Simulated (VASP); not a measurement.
Li2S: single point with PBE+D3(BJ)

Crystal: Li2S.

```xyz
24
Lattice="0.0000 5.7080 5.7080 5.7080 0.0000 5.7080 5.7080 5.7080 0.0000" Properties=species:S:1:pos:R:3 pbc="T T T"
Li    1.0563    1.5336    1.4610
Li    4.3740    4.0769    4.1632
Li    4.3720    4.2393    1.3581
Li    6.8484    7.0317    4.1430
Li    4.4105    1.4333    4.3005
Li    7.2028    4.0147    7.0753
Li    7.1430    3.9521    4.3162
Li    9.7644    7.0803    6.9930
Li    1.4046    4.2727    4.0568
Li    4.2929    6.9288    6.9592
Li    4.3665    6.7459    4.1958
Li    7.3651   10.3630    7.1801
Li    4.3056    4.2980    7.2746
Li    7.2385    7.0551    9.8435
Li    7.3953    7.4153    6.9100
Li   10.0005    9.9958   10.2567
S     0.0552   -0.0991    0.0240
S     2.8013    2.6639   -0.1646
S     3.0070   -0.1021    2.9534
S     5.6947    2.9330    2.7410
S    -0.1809    2.8466    2.8008
S     2.8329    5.7744    2.7263
S     2.9403    3.0810    5.6521
S     5.7424    5.6352    5.6575
```

```
Program                : VASP 6.6.1
Task                   : single point
Functional             : PBE
Dispersion             : D3(BJ)
Potentials or basis    : VASP PAW PBE potentials, release 64 (Li_sv, S)
Cutoff                 : 650 eV
k mesh                 : 2 × 2 × 2
Occupations            : fermi-dirac, width 0.05 eV
Spin                   : no spin polarisation
Dipole correction      : no
Further INCAR settings : ALGO = Normal; EDIFF = 1e-06; NBANDS = 66
```

The pressure is -1.6 GPa. The largest force is 1.179 eV/Å and the band gap on the k mesh is 3.12 eV. The dispersion energy per atom is -0.261 eV.

Forces in eV/Å, atoms in the order of the input:
```
Li   0.667 -0.391 -0.514
Li  -0.146  0.581  0.205
Li  -0.207 -0.050  0.221
Li   0.784  0.010  0.082
Li  -0.201 -0.037 -0.260
Li  -0.071  0.651 -0.099
Li  -0.112  0.788 -0.362
Li   0.613  0.211  0.004
Li   0.067 -0.016  0.365
Li  -0.130  0.396  0.375
Li  -0.460  0.626 -0.079
Li  -0.382 -0.757 -0.335
Li   0.031 -0.004 -0.465
Li  -0.376 -0.044 -0.003
Li  -1.023 -0.404  0.426
Li  -0.233 -0.302 -0.699
S   -0.108  0.675 -0.201
S    0.443 -0.051  1.032
S   -0.333  0.880  0.423
S    0.468 -0.781 -0.110
S    0.570 -0.309  0.509
S   -0.088 -0.873 -0.328
S   -0.128 -0.485 -0.266
S    0.357 -0.314  0.077
```

Stress tensor (GPa, compression positive):
```
-1.53 -0.10  0.23
-0.10 -1.81 -0.04
 0.23 -0.04 -1.60
```

Levels at points of the mesh, in eV from the valence-band top:
```csv
k point,band 45,band 46,band 47,band 48,band 49,band 50,band 51,band 52
"(0.00, 0.00, 0.00)",-0.49,-0.12,-0.12,0.00,3.12,3.21,3.31,4.00
"(0.50, 0.00, 0.00)",-0.60,-0.47,-0.24,-0.18,4.47,4.57,4.65,4.72
"(0.00, 0.50, 0.00)",-0.54,-0.50,-0.30,-0.12,4.45,4.50,4.63,4.77
"(0.00, 0.00, 0.50)",-0.47,-0.41,-0.33,-0.26,4.34,4.48,4.66,4.74
"(0.50, 0.50, 0.50)",-0.47,-0.37,-0.35,-0.28,4.32,4.56,4.64,4.75
"(0.50, 0.50, 0.00)",-0.64,-0.59,-0.51,-0.38,4.47,4.51,5.11,5.15
"(0.00, 0.50, 0.50)",-0.68,-0.57,-0.50,-0.47,4.50,4.59,4.99,5.23
"(0.50, 0.00, 0.50)",-0.66,-0.64,-0.59,-0.54,4.53,4.60,5.08,5.15
```

Wall time 9 min on 1 thread of Intel(R) Xeon(R) Platinum 8259CL CPU @ 2.50GHz (Skylake/Cascade Lake), on a shared host, peak memory 0.72 GiB.

Caveat: the k points lie up to 0.48 Å⁻¹ apart; forces of over 1 eV/Å act on the atoms, so gaps and moduli don't describe the material at rest.
